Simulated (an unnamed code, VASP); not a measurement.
## P4C: VASP beside the unnamed code

File INCAR:

```
SYSTEM = P4C
  PREC = Accurate
  ENCUT = 600
  EDIFF = 1E-6
  ISMEAR = 0
  SIGMA = 0.1
  LREAL = .False.
  LASPH = .True.
  NELM = 60
  ALGO = Normal
  ISIF = 3
  LWAVE = .False.
  LCHARG = .False.
  GGA = PE
  IBRION = 2
  NSW = 100
  EDIFFG = -0.01
```

File KPOINTS:

```
Automatic mesh
0
Gamma
  8 8 12
  0 0 0
```

File POSCAR:

```
P4C
1.0
    3.0060549040     -4.5945625862      0.0000000000
    3.0060549040      4.5945625862      0.0000000000
    0.0000000000      0.0000000000      2.9330992606
P C
4 1
Direct
    0.7812471311      0.7812471311      0.5000000000
    0.2187528689      0.2187528689      0.5000000000
    0.6192613329      0.3807386671      0.0000000000
    0.3807386671      0.6192613329      0.0000000000
    0.0000000000      0.0000000000      0.0000000000
```

Input for the unnamed code:

```yaml
crystal:
  lattice:
    - [3.006054904, -4.5945625862, 0.0]
    - [3.006054904, 4.5945625862, 0.0]
    - [0.0, 0.0, 2.9330992606]
  atoms:
    - { symbol: P, position: [0.7812471311, 0.7812471311, 0.5] }
    - { symbol: P, position: [0.2187528689, 0.2187528689, 0.5] }
    - { symbol: P, position: [0.6192613329, 0.3807386671, 0.0] }
    - { symbol: P, position: [0.3807386671, 0.6192613329, 0.0] }
    - { symbol: C, position: [0.0, 0.0, 0.0] }
basis:
  ecutwfc: 420
kpoints:
  mp_grid: { grid: [8, 8, 12] }
hamiltonian:
  xc: pbe
scf:
  occupations: { method: gaussian, width: 0.1 }
output:
  forces: true
  stress: true
  eigenvalues: true
relax:
  adjacent_minimum: "off"
  f_tol: 0.01
  max_steps: 80
  cell: { stress_tol: 0.05 }
```

Change from the starting cell: species swapped into the OsCl4 type (Cmmm, No. 65).

Alike in both runs: task relaxation of cell and atoms; functional PBE; k mesh 8 × 8 × 12; occupations gaussian, width 0.1 eV; no spin polarisation.

|  | VASP | unnamed code |
| --- | --- | --- |
| version | VASP 6.6.1 | unnamed code |
| potentials or method | VASP PAW PBE potentials, release 64 (P, C) | scalar-relativistic, plane waves, PAW |
| plane-wave cutoff (eV) | 600 | 420 |
| valence electrons in the cell | 24 | 24 |

```tsv
	VASP	unnamed code	unnamed code less VASP
gap on the k mesh at the Fermi level, each at its own relaxed structure (eV)	none	none	-
relaxed volume (Å³/atom)	19.37	19.06	-0.318
relaxed length of the cell vector where the two differ most in proportion (Å)	6.216	6.140	-0.0757
```

A gap of «none» marks a metal or a gap that the smearing closes.

Noted on VASP's run: the volume moved by over 15 %.

How long it took:

- unnamed code: 6.3 min of wall time on 1 thread of an Intel Xeon at 2.7 GHz, started by `dft run input.yaml --threads 1 --pin off --max-ram 2560MiB --backend cpu --events-out ev --progress --plain --runs-dir out`.

Each run was timed once on a shared host, so it is rough. The unnamed code's time covers its whole relaxation, of 25 steps. The unnamed code was a development build. These times show the scale of the cost.
